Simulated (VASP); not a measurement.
# TiB (R3m) in VASP: a series of runs

Runs on TiB. Level: r2SCAN. Tasks: single point.

Everything below comes from runs of VASP 6.6.1. Logs are shortened: lines on timing, memory, paths and dates and some standing lists are left out, and cuts for length are marked.

### Step 1. The cell of the first run

Symmetry: R3m, No. 160, trigonal system. The conventional cell has a = 2.971 Å, b = 2.971 Å, c = 7.278 Å, α = 90.00°, β = 90.00°, γ = 120.00°. Within 2.3 Å of Ti (site symmetry 3m) lie 4 B at 1.72 to 1.86 Å. Within 2.3 Å of B (site symmetry 3m) lie 4 Ti at 1.72 to 1.86 Å.

### Step 2. Single point, r2SCAN

File POSCAR:

```
TiB
1.0
    0.0000000000      2.1010000000      2.1010000000
    2.1010000000      0.0000000000      2.1010000000
    2.1010000000      2.1010000000      0.0000000000
Ti B
1 1
Direct
    0.7087803235      0.7637398922      0.7637398922
    0.0000000000      0.0000000000      0.0000000000
```

File INCAR.step1:

```
SYSTEM = TiB
PREC     = Accurate       ! precision mode
ENCUT    = 550            ! plane-wave cutoff, eV
ISMEAR   = 0              ! smearing method
SIGMA    = 0.15           ! smearing width, eV
LREAL    = .False.        ! projectors in reciprocal space
LASPH    = .True.         ! aspherical terms in the spheres
NELM     = 120            ! most SCF steps
NBANDS   = 14             ! bands
GGA      = PE             ! functional
ALGO     = Normal         ! electronic algorithm
EDIFF    = 1E-5           ! SCF threshold, eV
LWAVE    = .True.         ! write WAVECAR
LCHARG   = .False.        ! write CHGCAR
GGA_COMPAT= .False.
```

File INCAR.step2:

```
SYSTEM = TiB
PREC     = Accurate       ! precision mode
ENCUT    = 550            ! plane-wave cutoff, eV
EDIFF    = 1E-6           ! SCF threshold, eV
ISMEAR   = 0              ! smearing method
SIGMA    = 0.15           ! smearing width, eV
LREAL    = .False.        ! projectors in reciprocal space
LASPH    = .True.         ! aspherical terms in the spheres
NELM     = 120            ! most SCF steps
ALGO     = Normal         ! electronic algorithm
ISIF     = 2              ! what is computed and relaxed
LWAVE    = .False.        ! write WAVECAR
LCHARG   = .False.        ! write CHGCAR
METAGGA  = R2SCAN         ! meta-GGA
LMIXTAU  = .True.       
NBANDS   = 14             ! bands
ISTART   = 1            
GGA_COMPAT= .False.
```

File KPOINTS:

```
Automatic mesh
0
Gamma
  20 20 20
  0 0 0
```

Potentials or basis: VASP PAW PBE potentials, release 64 (Ti_sv, B).

Command:

```bash
cat potpaw_PBE.64/Ti_sv/POTCAR potpaw_PBE.64/B/POTCAR > POTCAR
cp INCAR.step1 INCAR
mpirun -np 1 vasp_std > vasp.out
cp INCAR.step2 INCAR
mpirun -np 1 vasp_std > vasp.out
```

OUTCAR:

```text
SYSTEM = TiB
   PREC = Accurate
   ENCUT = 550
   EDIFF = 1E-6
   ISMEAR = 0
   LREAL = .False.
   LASPH = .True.
   NELM = 120
   ISIF = 2
   METAGGA = R2SCAN
   ISTART = 1

 ion  position               nearest neighbor table
   1  0.709  0.764  0.764-   2 1.72   2 1.86   2 1.86   2 1.86
   2  0.000  0.000  0.000-   1 1.72   1 1.86   1 1.86   1 1.86

  LATTYP: Found a face centered cubic cell.
 ALAT       =     4.2020000000

  Lattice vectors:

 A1 = (   0.0000000000,   2.1010000000,   2.1010000000)
 A2 = (   2.1010000000,   0.0000000000,   2.1010000000)
 A3 = (   2.1010000000,   2.1010000000,   0.0000000000)

Analysis of symmetry for initial positions (statically):
=====================================================================
 Subroutine PRICEL returns:
 Original cell was already a primitive cell.

 Routine SETGRP: Setting up the symmetry group for a
 face centered cubic supercell.

 Subroutine GETGRP returns: Found  6 space group operations
 (whereof  6 operations were pure point group operations)
 out of a pool of 48 trial point group operations.

The static configuration has the point symmetry C_3v.

Analysis of symmetry for dynamics (positions and initial velocities):
=====================================================================
 Subroutine PRICEL returns:
 Original cell was already a primitive cell.

 Routine SETGRP: Setting up the symmetry group for a
 face centered cubic supercell.

 Subroutine GETGRP returns: Found  6 space group operations
 (whereof  6 operations were pure point group operations)
 out of a pool of 48 trial point group operations.

The dynamic configuration has the point symmetry C_3v.

 Subroutine INISYM returns: Found  6 space group operations
 (whereof  6 operations are pure point group operations),
 and found     1 'primitive' translations

----------------------------------------------------------------------------------------

                                     Primitive cell

  volume of cell :      18.5485

  direct lattice vectors                    reciprocal lattice vectors
     0.000000000  2.101000000  2.101000000    -0.237981913  0.237981913  0.237981913
     2.101000000  0.000000000  2.101000000     0.237981913 -0.237981913  0.237981913
     2.101000000  2.101000000  0.000000000     0.237981913  0.237981913 -0.237981913

  length of vectors
     2.971262695  2.971262695  2.971262695     0.412196765  0.412196765  0.412196765

  position of ions in fractional coordinates (direct lattice)
     0.708780324  0.763739892  0.763739892
     0.000000000  0.000000000  0.000000000

  ion indices of the primitive-cell ions
   primitive index   ion index
                 1           1
                 2           2

----------------------------------------------------------------------------------------

 KPOINTS: Automatic mesh

Automatic generation of k-mesh.
 Grid dimensions read from file:
 generate k-points for:   20   20   20

 Generating k-lattice:

  Cartesian coordinates                     Fractional coordinates (reciprocal lattice)
    -0.011899096  0.011899096  0.011899096     0.050000000  0.000000000  0.000000000
     0.011899096 -0.011899096  0.011899096     0.000000000  0.050000000  0.000000000
     0.011899096  0.011899096 -0.011899096     0.000000000  0.000000000  0.050000000

  Length of vectors
     0.020609838  0.020609838  0.020609838

  Shift w.r.t. Gamma in fractional coordinates (k-lattice)
     0.000000000  0.000000000  0.000000000

 Subroutine IBZKPT returns following result:
 ===========================================

 Found    781 irreducible k-points:

 Following reciprocal coordinates:
            Coordinates               Weight
  0.000000  0.000000  0.000000      1.000000
  0.050000  0.000000  0.000000      2.000000
  0.000000  0.050000  0.000000      6.000000
  0.100000  0.000000  0.000000      2.000000
  0.000000  0.100000  0.000000      6.000000
  0.150000  0.000000  0.000000      2.000000
[... 16 lines left out ...]
  0.100000  0.050000  0.000000      6.000000
  0.000000  0.100000  0.050000     12.000000
 [... further k-points ...]
   k-points           NKPTS =    781   k-points in BZ     NKDIM =    781   number of bands    NBANDS=     14
   number of dos      NEDOS =    301   number of ions     NIONS =      2
   total plane-waves  NPLWV =  13824
   dimension x,y,z NGX =    24 NGY =   24 NGZ =   24
   dimension x,y,z NGXF=    48 NGYF=   48 NGZF=   48
   ions per type =               1   1
   NGX,Y,Z   is equivalent  to a cutoff of  13.43, 13.43, 13.43 a.u.
   NGXF,Y,Z  is equivalent  to a cutoff of  26.86, 26.86, 26.86 a.u.
 SYSTEM =  TiB
   PREC   = accura    normal or accurate (medium, high low for compatibility)
   ISTART =      1    job   : 0-new  1-cont  2-samecut
   ICHARG =      0    charge: 1-file 2-atom 10-const
   ISPIN  =      1    spin polarized calculation?
   LNONCOLLINEAR =      F non collinear calculations
   LSORBIT =      F    spin-orbit coupling
   LASPH  =      T    aspherical Exc in radial PAW
   ENCUT  =  550.0 eV  40.42 Ry    6.36 a.u.   5.68  5.68  5.68*2*pi/ulx,y,z
   NELM   =    120;   NELMIN=  2; NELMDL=  0     # of ELM steps
   EDIFF  = 0.1E-05   stopping-criterion for ELM
   LREAL  =      F    real-space projection
[... 7 lines left out ...]
   TEBEG  =    0.0;   TEEND  =   0.0 temperature during run
   PSTRESS=    0.0 pullay stress
   NELECT =      15.0000    total number of electrons
   NUPDOWN=      -1.0000    fix difference up-down
   EMIN   =  10.00;   EMAX   =-10.00  energy-range for DOS
   EFERMI =   0.00;   METHOD = LEGACY
   ISMEAR =     0;   SIGMA  =   0.15  broadening in eV -4-tet -1-fermi 0-gaus
   EFERMI_NEDOS =   21; number of points for ismear=-14 and -15
   IALGO  =     38    algorithm
   IMIX   =      4    mixing-type and parameters
     AMIX     =   0.40;   BMIX     =  1.00
     AMIX_MAG =   1.60;   BMIX_MAG =  1.00
  volume/ion in A,a.u.               =       9.27        62.59
  Fermi-wavevector in a.u.,A,eV,Ry     =   1.525232  2.882270 31.651671  2.326332
  Thomas-Fermi vector in A             =   2.633430
   LORBIT       =      0    0 simple, 1 ext, 2 COOP (PROOUT), +10 PAW based schemes
   METAGGA = R2SCAN    functional components
   LHFCALC =     F    Hartree Fock is set to
   AEXX    =    0.0000 exact exchange contribution
   IVDW    =     0    specifies the selected vdW correction
   LEPSILON=     F    determine dielectric tensor
   LRPA    =     F    only Hartree local field effects (RPA)
 non-spin polarized calculation
 Gauss-broadening in eV      SIGMA  =   0.15
  energy-cutoff  :      550.00
  volume of cell :       18.55
 maximum number of plane-waves:       560
   NGX = 11   NGY = 11   NGZ = 11

 number of electron      15.0000001 magnetization

 Free energy of the ion-electron system (eV)
  ---------------------------------------------------
  ext. energy  EPLUGINS =         0.00000000
  ---------------------------------------------------
  free energy    TOTEN  =       -15.64512210 eV

  energy without entropy =      -15.63432280  energy(sigma->0) =      -15.63972245

 E-fermi :   9.3671     XC(G=0): -13.6694

 val. band max:        9.3670206252   @ k =   0.3500   0.3000   0.0000
 cond. band min:       9.3698792483   @ k =   0.0500  -0.4000   0.4000
 fundamental gap:      0.0028586230
 Fermi energy:         9.3670600005

 k-point     1 :       0.0000    0.0000    0.0000
  band No.  band energies     occupation
      1     -47.7484      2.00000
      2     -22.9480      2.00000
      3     -22.7579      2.00000
      4     -22.7579      2.00000
      5      -0.2069      2.00000
      6       7.1054      2.00000
      7       7.3329      2.00000
      8       7.3329      2.00000
      9      12.9489      0.00000
     10      12.9489      0.00000
     11      21.7820      0.00000
     12      22.2384      0.00000
     13      22.2384      0.00000
     14      24.3522      0.00000

 k-point     2 :       0.0500    0.0000    0.0000
  band No.  band energies     occupation
      1     -47.7454      2.00000
      2     -22.9697      2.00000
      3     -22.7611      2.00000
      4     -22.7611      2.00000
      5      -0.1306      2.00000
      6       7.0817      2.00000
      7       7.3752      2.00000
      8       7.3752      2.00000
      9      12.9062      0.00000
     10      12.9062      0.00000
     11      21.7429      0.00000
     12      22.2631      0.00000
     13      22.2631      0.00000
     14      24.2739      0.00000

 k-point     3 :       0.0000    0.0500    0.0000
  band No.  band energies     occupation
      1     -47.7454      2.00000
      2     -22.9534      2.00000
      3     -22.7768      2.00000
      4     -22.7607      2.00000
      5      -0.1341      2.00000
      6       7.1242      2.00000
      7       7.3169      2.00000
      8       7.3563      2.00000
      9      12.9165      0.00000
     10      12.9210      0.00000
     11      21.8567      0.00000
     12      22.1443      0.00000
     13      22.2806      0.00000
     14      24.3267      0.00000
[... 324 lines left out ...]
 k-point    23 :       0.1000    0.0500    0.0000
  band No.  band energies     occupation
      1     -47.7376      2.00000
      2     -23.0107      2.00000
      3     -22.7774      2.00000
      4     -22.7761      2.00000
      5       0.0661      2.00000
      6       7.0257      2.00000
      7       7.4338      2.00000
      8       7.5018      2.00000
      9      12.6618      0.00000
     10      12.9634      0.00000
     11      21.7096      0.00000
     12      22.1247      0.00000
     13      22.3742      0.00000
     14      24.1740      0.00000

 k-point    24 :       0.0000    0.1000    0.0500
  band No.  band energies     occupation
      1     -47.7376      2.00000
      2     -22.9799      2.00000
      3     -22.8107      2.00000
      4     -22.7715      2.00000
      5       0.0590      2.00000
      6       7.0707      2.00000
      7       7.3684      2.00000
      8       7.4535      2.00000
      9      12.6853      0.00000
     10      12.9886      0.00000
     11      21.8045      0.00000
     12      22.1315      0.00000
     13      22.3467      0.00000
     14      24.2274      0.00000

 [... further k-points ...]

------------------------ aborting loop because EDIFF is reached ----------------------------------------

  FORCE on cell =-STRESS in cart. coord.  units (eV):
  Direction    XX          YY          ZZ          XY          YZ          ZX
  --------------------------------------------------------------------------------------
  -------------------------------------------------------------------------------------
  Total       14.2010659     14.2010659     14.2010659     -1.9597468      1.9597468     -1.9597468
  in kB     1226.6576533   1226.6576533   1226.6576533   -169.2787270    169.2787270   -169.2787270
  external PRESSURE =    1226.6576533 kB  Pullay stress =       0.0000000 kB

 VOLUME and BASIS-vectors are now :
 -----------------------------------------------------------------------------
  energy-cutoff  :      550.00
  volume of cell :       18.55
      direct lattice vectors                 reciprocal lattice vectors
     0.000000000  2.101000000  2.101000000    -0.237981913  0.237981913  0.237981913
     2.101000000  0.000000000  2.101000000     0.237981913 -0.237981913  0.237981913
     2.101000000  2.101000000  0.000000000     0.237981913  0.237981913 -0.237981913

 POSITION                                       TOTAL-FORCE (eV/Angst)
 -----------------------------------------------------------------------------------
      3.20924      3.09376      3.09376        -1.557333      1.557333      1.557333
      0.00000      0.00000      0.00000         1.557333     -1.557333     -1.557333
 -----------------------------------------------------------------------------------
    total drift:                               -0.000066      0.000068      0.000068

  FREE ENERGIE OF THE ION-ELECTRON SYSTEM (eV)
  ---------------------------------------------------
  free  energy   TOTEN  =       -15.6451221031 eV

  energy  without entropy=      -15.6343228025  energy(sigma->0) =      -15.63972245
```

Run time: 17 min. Hardware: 1 thread of Oxide Virtual Turin-like, shared host; peak memory 0.31 GiB.

Results:

```yaml
Free_energy: -15.6451 eV
Pressure: 122.7 GPa
Largest_force: 2.697 eV/Å
Band_gap_on_the_k_mesh: zero (an odd number of electrons rules out a gap without spin polarisation)
```

Forces on the atoms (eV/Å):
```
Ti  -1.557  1.557  1.557
B    1.557 -1.557 -1.557
```

Levels at points of the mesh, in eV from the Fermi level:
| k point | band 6 | band 7 | band 8 | band 9 | band 10 | band 11 |
| --- | --- | --- | --- | --- | --- | --- |
| (0.00, 0.00, 0.00) | -2.26 | -2.03 | -2.03 | 3.58 | 3.58 | 12.41 |
| (0.50, 0.00, 0.00) | -2.41 | -0.94 | -0.94 | 4.46 | 4.46 | 5.38 |
| (0.00, 0.50, 0.00) | -2.78 | -1.71 | -1.18 | 4.26 | 4.67 | 6.53 |
| (0.50, 0.50, 0.00) | -4.64 | 1.07 | 1.76 | 2.09 | 5.12 | 6.12 |

Caveat: the cell differs from its parent crystal (all Ti atoms moved +0.100 Å, as atom 1 towards its neighbour atom 2 (B) at 1.820 Å); the cell stands under pressure; the PAW data sets were made with another functional, which shifts forces and pressure a little; an odd number of electrons without spin polarisation forces a metal; a magnetic or distorted state may lie lower.

### Step 3. Single point, r2SCAN

POSCAR: that of step 2 with these lines changed.

```diff
@@ -8,3 +8,3 @@
 Direct
-    0.7087803235      0.7637398922      0.7637398922
+    0.7706098383      0.7431300539      0.7431300539
     0.0000000000      0.0000000000      0.0000000000
```

File INCAR.step1:

```
SYSTEM = TiB
ALGO = Normal
EDIFF = 1E-5
ENCUT = 550
GGA = PE
GGA_COMPAT = .FALSE.
ISMEAR = 0
LASPH = .TRUE.
LCHARG = .FALSE.
LREAL = .FALSE.
LWAVE = .TRUE.
NBANDS = 14
NELM = 120
PREC = Accurate
SIGMA = 0.15
```

File INCAR.step2:

```
SYSTEM = TiB
ALGO = Normal
EDIFF = 1E-6
ENCUT = 550
GGA_COMPAT = .FALSE.
ISIF = 2
ISMEAR = 0
ISTART = 1
LASPH = .TRUE.
LCHARG = .TRUE.
LELF = .TRUE.
LMIXTAU = .TRUE.
LREAL = .FALSE.
LVHAR = .TRUE.
LWAVE = .FALSE.
METAGGA = R2SCAN
NBANDS = 14
NELM = 120
PREC = Accurate
SIGMA = 0.15
```

File KPOINTS:

```
k-points
0
G
  20 20 20
  0 0 0
```

Potentials or basis: VASP PAW PBE potentials, release 64 (Ti_sv, B).

Command:

```bash
cat potpaw_PBE.64/Ti_sv/POTCAR potpaw_PBE.64/B/POTCAR > POTCAR
cp INCAR.step1 INCAR
mpirun -np 1 vasp_std > vasp.out
cp INCAR.step2 INCAR
mpirun -np 1 vasp_std > vasp.out
```

Run time: 19 min. Hardware: 1 thread of Oxide Virtual Turin-like, shared host; peak memory 0.31 GiB.

Results (log left out):

```
Free energy            : -15.7463 eV
Pressure               : 122.2 GPa
Largest force          : 0.985 eV/Å
Band gap on the k mesh : zero (an odd number of electrons rules out a gap without spin polarisation)
```

Forces in eV/Å, atoms in the order of the input:
```
Ti   0.569 -0.569 -0.569
B   -0.569  0.569  0.569
```

Stress tensor (GPa, compression positive):
```
122.20   7.90   7.90
  7.90 122.20  -7.90
  7.90  -7.90 122.20
```

Levels at points of the mesh, in eV from the Fermi level:
| k point | band 5 | band 6 | band 7 | band 8 | band 9 | band 10 | band 11 | band 12 |
| --- | --- | --- | --- | --- | --- | --- | --- | --- |
| (0.00, 0.00, 0.00) | -9.56 | -2.15 | -2.15 | -1.98 | 3.61 | 3.61 | 12.40 | 13.34 |
| (0.50, 0.00, 0.00) | -6.17 | -2.77 | -1.50 | -1.50 | 4.54 | 4.54 | 6.63 | 11.06 |
| (0.00, 0.50, 0.00) | -6.07 | -2.62 | -1.37 | -1.11 | 4.40 | 4.59 | 6.14 | 10.31 |
| (0.50, 0.50, 0.00) | -4.96 | -4.73 | 1.14 | 1.84 | 2.02 | 5.18 | 6.30 | 6.55 |

Caveat: the cell differs from its parent crystal (all Ti atoms moved -0.050 Å, as atom 1 towards its neighbour atom 2 (B) at 1.820 Å); the cell stands under pressure; the PAW data sets were made with another functional, which shifts forces and pressure a little; an odd number of electrons without spin polarisation forces a metal; a magnetic or distorted state may lie lower.
